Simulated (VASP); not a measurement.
# Cu (Fm-3m) in VASP: single point with r2SCAN

Aim: the single point of Cu with r2SCAN.

Everything below comes from runs of VASP 6.6.1. Logs are shortened: lines on timing, memory, paths and dates and some standing lists are left out, and cuts for length are marked.

## (1) The cell of the first run

It takes space group Fm-3m (No. 225, cubic). Conventional cell: a = 3.579 Å, b = 3.579 Å, c = 3.579 Å, α = 90.00°, β = 90.00°, γ = 90.00°. Cu (site symmetry m-3m) has 12 Cu at 2.53 Å within 3.3 Å.

## (2) Single point, r2SCAN

POSCAR reads:

```
Cu
1.0
    0.0000000000      1.7894216094      1.7894216094
    1.7894216094      0.0000000000      1.7894216094
    1.7894216094      1.7894216094      0.0000000000
Cu
1
Direct
    0.0000000000      0.0000000000      0.0000000000
```

INCAR.step1 reads:

```
  ALGO = Normal
  EDIFF = 1E-5
  ENCUT = 660
  GGA = PE
  GGA_COMPAT = False
  ISMEAR = 0
  LASPH = True
  LCHARG = False
  LREAL = False
  LWAVE = True
  NBANDS = 12
  NELM = 120
  PREC = Accurate
  SIGMA = 0.1
```

INCAR.step2 reads:

```
  ALGO = Normal
  EDIFF = 1E-6
  ENCUT = 660
  GGA_COMPAT = False
  ISIF = 2
  ISMEAR = 0
  ISTART = 1
  LASPH = True
  LCHARG = False
  LMIXTAU = True
  LREAL = False
  LWAVE = False
  METAGGA = R2SCAN
  NBANDS = 12
  NELM = 120
  PREC = Accurate
  SIGMA = 0.1
```

KPOINTS reads:

```
k-points
0
Gamma
  20 20 20
```

Potentials or basis: VASP PAW PBE potentials, release 64 (Cu).

On the command line:

```sh
$ cat potpaw_PBE.64/Cu/POTCAR > POTCAR
$ cp INCAR.step1 INCAR
$ mpirun -np 1 vasp_std > vasp.out
$ cp INCAR.step2 INCAR
$ mpirun -np 1 vasp_std > vasp.out
```

OUTCAR:

```text
EDIFF = 1E-6
   ENCUT = 660
   ISIF = 2
   ISMEAR = 0
   ISTART = 1
   LASPH = True
   LREAL = False
   METAGGA = R2SCAN
   NELM = 120
   PREC = Accurate

 ion  position               nearest neighbor table
   1  0.000  0.000  0.000-

  LATTYP: Found a face centered cubic cell.
 ALAT       =     3.5788432188

  Lattice vectors:

 A1 = (   0.0000000000,   1.7894216094,   1.7894216094)
 A2 = (   1.7894216094,   0.0000000000,   1.7894216094)
 A3 = (   1.7894216094,   1.7894216094,   0.0000000000)

Analysis of symmetry for initial positions (statically):
=====================================================================
 Subroutine PRICEL returns:
 Original cell was already a primitive cell.

 Routine SETGRP: Setting up the symmetry group for a
 face centered cubic supercell.

 Subroutine GETGRP returns: Found 48 space group operations
 (whereof 48 operations were pure point group operations)
 out of a pool of 48 trial point group operations.

The static configuration has the point symmetry O_h .

Analysis of symmetry for dynamics (positions and initial velocities):
=====================================================================
 Subroutine PRICEL returns:
 Original cell was already a primitive cell.

 Routine SETGRP: Setting up the symmetry group for a
 face centered cubic supercell.

 Subroutine GETGRP returns: Found 48 space group operations
 (whereof 48 operations were pure point group operations)
 out of a pool of 48 trial point group operations.

The dynamic configuration has the point symmetry O_h .

 Subroutine INISYM returns: Found 48 space group operations
 (whereof 48 operations are pure point group operations),
 and found     1 'primitive' translations

----------------------------------------------------------------------------------------

                                     Primitive cell

  volume of cell :      11.4596

  direct lattice vectors                    reciprocal lattice vectors
     0.000000000  1.789421609  1.789421609    -0.279419896  0.279419896  0.279419896
     1.789421609  0.000000000  1.789421609     0.279419896 -0.279419896  0.279419896
     1.789421609  1.789421609  0.000000000     0.279419896  0.279419896 -0.279419896

  length of vectors
     2.530624309  2.530624309  2.530624309     0.483969457  0.483969457  0.483969457

  position of ions in fractional coordinates (direct lattice)
     0.000000000  0.000000000  0.000000000

  ion indices of the primitive-cell ions
   primitive index   ion index
                 1           1

----------------------------------------------------------------------------------------

 KPOINTS: k-points

Automatic generation of k-mesh.
 Grid dimensions read from file:
 generate k-points for:   20   20   20

 Generating k-lattice:

  Cartesian coordinates                     Fractional coordinates (reciprocal lattice)
    -0.013970995  0.013970995  0.013970995     0.050000000  0.000000000  0.000000000
     0.013970995 -0.013970995  0.013970995     0.000000000  0.050000000  0.000000000
     0.013970995  0.013970995 -0.013970995     0.000000000  0.000000000  0.050000000

  Length of vectors
     0.024198473  0.024198473  0.024198473

  Shift w.r.t. Gamma in fractional coordinates (k-lattice)
     0.000000000  0.000000000  0.000000000

 Subroutine IBZKPT returns following result:
 ===========================================

 Found    256 irreducible k-points:

 Following reciprocal coordinates:
            Coordinates               Weight
  0.000000  0.000000  0.000000      1.000000
  0.050000  0.000000  0.000000      8.000000
  0.100000  0.000000  0.000000      8.000000
  0.150000  0.000000  0.000000      8.000000
  0.200000  0.000000  0.000000      8.000000
  0.250000  0.000000  0.000000      8.000000
[... 16 lines left out ...]
 -0.400000  0.050000  0.000000     24.000000
 -0.350000  0.050000  0.000000     24.000000
 [... further k-points ...]
   k-points           NKPTS =    256   k-points in BZ     NKDIM =    256   number of bands    NBANDS=     12
   number of dos      NEDOS =    301   number of ions     NIONS =      1
   total plane-waves  NPLWV =  13824
   dimension x,y,z NGX =    24 NGY =   24 NGZ =   24
   dimension x,y,z NGXF=    48 NGYF=   48 NGZF=   48
   ions per type =               1
   NGX,Y,Z   is equivalent  to a cutoff of  15.77, 15.77, 15.77 a.u.
   NGXF,Y,Z  is equivalent  to a cutoff of  31.53, 31.53, 31.53 a.u.
 SYSTEM =  unknown system
   PREC   = accura    normal or accurate (medium, high low for compatibility)
   ISTART =      1    job   : 0-new  1-cont  2-samecut
   ICHARG =      0    charge: 1-file 2-atom 10-const
   ISPIN  =      1    spin polarized calculation?
   LNONCOLLINEAR =      F non collinear calculations
   LSORBIT =      F    spin-orbit coupling
   LASPH  =      T    aspherical Exc in radial PAW
   ENCUT  =  660.0 eV  48.51 Ry    6.96 a.u.   5.30  5.30  5.30*2*pi/ulx,y,z
   NELM   =    120;   NELMIN=  2; NELMDL=  0     # of ELM steps
   EDIFF  = 0.1E-05   stopping-criterion for ELM
   LREAL  =      F    real-space projection
   EDIFFG = 0.1E-04   stopping-criterion for IOM
   NSW    =      0    number of steps for IOM
   IBRION =     -1    ionic relax: 0-MD 1-quasi-New 2-CG
   NFREE  =      0    steps in history (QN), initial steepest desc. (CG)
   ISIF   =      2    stress and relaxation
   ISYM   =      2    0-nonsym 1-usesym 2-fastsym
   POTIM  = 0.5000    time-step for ionic-motion
   TEBEG  =    0.0;   TEEND  =   0.0 temperature during run
   PSTRESS=    0.0 pullay stress
   NELECT =      11.0000    total number of electrons
   NUPDOWN=      -1.0000    fix difference up-down
   EMIN   =  10.00;   EMAX   =-10.00  energy-range for DOS
   EFERMI =   0.00;   METHOD = LEGACY
   ISMEAR =     0;   SIGMA  =   0.10  broadening in eV -4-tet -1-fermi 0-gaus
   EFERMI_NEDOS =   21; number of points for ismear=-14 and -15
   IALGO  =     38    algorithm
   IMIX   =      4    mixing-type and parameters
     AMIX     =   0.40;   BMIX     =  1.00
     AMIX_MAG =   1.60;   BMIX_MAG =  1.00
  volume/ion in A,a.u.               =      11.46        77.33
  Fermi-wavevector in a.u.,A,eV,Ry     =   1.614915  3.051747 35.483328  2.607951
  Thomas-Fermi vector in A             =   2.709747
   LORBIT       =      0    0 simple, 1 ext, 2 COOP (PROOUT), +10 PAW based schemes
   METAGGA = R2SCAN    functional components
   LHFCALC =     F    Hartree Fock is set to
   AEXX    =    0.0000 exact exchange contribution
   IVDW    =     0    specifies the selected vdW correction
   LEPSILON=     F    determine dielectric tensor
   LRPA    =     F    only Hartree local field effects (RPA)
 non-spin polarized calculation
 Gauss-broadening in eV      SIGMA  =   0.10
  energy-cutoff  :      660.00
  volume of cell :       11.46
 maximum number of plane-waves:       459
 NGX is ok and might be reduce to    24

 number of electron      10.9999999 magnetization

 Free energy of the ion-electron system (eV)
  ---------------------------------------------------
  ext. energy  EPLUGINS =         0.00000000
  ---------------------------------------------------
  free energy    TOTEN  =       -10.82880455 eV

  energy without entropy =      -10.82762748  energy(sigma->0) =      -10.82821602

 E-fermi :   7.7429     XC(G=0): -13.9485

 val. band max:        7.7385138506   @ k =   0.5000   0.2500   0.1000
 cond. band min:       7.7875663987   @ k =  -0.4500   0.1000   0.0000
 fundamental gap:      0.0490525481
 Fermi energy:         7.7429257136

 k-point     1 :       0.0000    0.0000    0.0000
  band No.  band energies     occupation
      1      -2.1350      2.00000
      2       4.5429      2.00000
      3       4.5429      2.00000
      4       4.5429      2.00000
      5       5.3983      2.00000
      6       5.3983      2.00000
      7      31.4059      0.00000
      8      34.6816      0.00000
      9      34.6816      0.00000
     10      34.6816      0.00000
     11      37.0955      0.00000
     12      37.0955      0.00000

 k-point     2 :       0.0500    0.0000    0.0000
  band No.  band energies     occupation
      1      -2.0382      2.00000
      2       4.5216      2.00000
      3       4.5615      2.00000
      4       4.5615      2.00000
      5       5.3908      2.00000
      6       5.3908      2.00000
      7      30.9433      0.00000
      8      33.2888      0.00000
      9      34.3379      0.00000
     10      34.3379      0.00000
     11      37.5729      0.00000
     12      37.5729      0.00000

 k-point     3 :       0.1000    0.0000    0.0000
  band No.  band energies     occupation
      1      -1.7503      2.00000
      2       4.4623      2.00000
      3       4.6111      2.00000
      4       4.6111      2.00000
      5       5.3740      2.00000
      6       5.3740      2.00000
      7      28.9910      0.00000
      8      32.4026      0.00000
      9      33.6943      0.00000
     10      33.6943      0.00000
     11      38.5792      0.00000
     12      38.5792      0.00000
[... 286 lines left out ...]
 k-point    23 :      -0.4000    0.0500    0.0000
  band No.  band energies     occupation
      1       2.2503      2.00000
      2       4.5031      2.00000
      3       4.5530      2.00000
      4       5.2900      2.00000
      5       5.8817      2.00000
      6       6.3782      2.00000
      7      13.6396      0.00000
      8      28.7971      0.00000
      9      30.8605      0.00000
     10      31.7881      0.00000
     11      34.6214      0.00000
     12      36.0969      0.00000

 k-point    24 :      -0.3500    0.0500    0.0000
  band No.  band energies     occupation
      1       1.8901      2.00000
      2       4.5582      2.00000
      3       4.6007      2.00000
      4       4.7372      2.00000
      5       5.7440      2.00000
      6       6.0470      2.00000
      7      15.5798      0.00000
      8      28.7590      0.00000
      9      31.2475      0.00000
     10      32.5619      0.00000
     11      34.6946      0.00000
     12      36.5755      0.00000

 [... further k-points ...]

------------------------ aborting loop because EDIFF is reached ----------------------------------------

  FORCE on cell =-STRESS in cart. coord.  units (eV):
  Direction    XX          YY          ZZ          XY          YZ          ZX
  --------------------------------------------------------------------------------------
  -------------------------------------------------------------------------------------
  Total        0.0116079      0.0116079      0.0116079     -0.0000000     -0.0000000      0.0000000
  in kB        1.6229178      1.6229178      1.6229178     -0.0000000     -0.0000000      0.0000000
  external PRESSURE =       1.6229178 kB  Pullay stress =       0.0000000 kB

 VOLUME and BASIS-vectors are now :
 -----------------------------------------------------------------------------
  energy-cutoff  :      660.00
  volume of cell :       11.46
      direct lattice vectors                 reciprocal lattice vectors
     0.000000000  1.789421609  1.789421609    -0.279419896  0.279419896  0.279419896
     1.789421609  0.000000000  1.789421609     0.279419896 -0.279419896  0.279419896
     1.789421609  1.789421609  0.000000000     0.279419896  0.279419896 -0.279419896

 POSITION                                       TOTAL-FORCE (eV/Angst)
 -----------------------------------------------------------------------------------
      0.00000      0.00000      0.00000         0.000000      0.000000      0.000000
 -----------------------------------------------------------------------------------
    total drift:                               -0.000000      0.000000     -0.000000

  FREE ENERGIE OF THE ION-ELECTRON SYSTEM (eV)
  ---------------------------------------------------
  free  energy   TOTEN  =       -10.8288045492 eV

  energy  without entropy=      -10.8276274826  energy(sigma->0) =      -10.82821602
```

Wall time 3.2 min (1 thread of Intel Xeon 8481C, shared host); peak memory 0.18 GiB.

What came out:

```yaml
Free_energy: -10.8288 eV
Pressure: 0.2 GPa
Band_gap_on_the_k_mesh: zero (an odd number of electrons rules out a gap without spin polarisation)
```

Caveat: the PAW data sets were made with another functional, which shifts forces and pressure a little.

The gap in the log of VASP goes by the Fermi energy; the results here count the filled bands.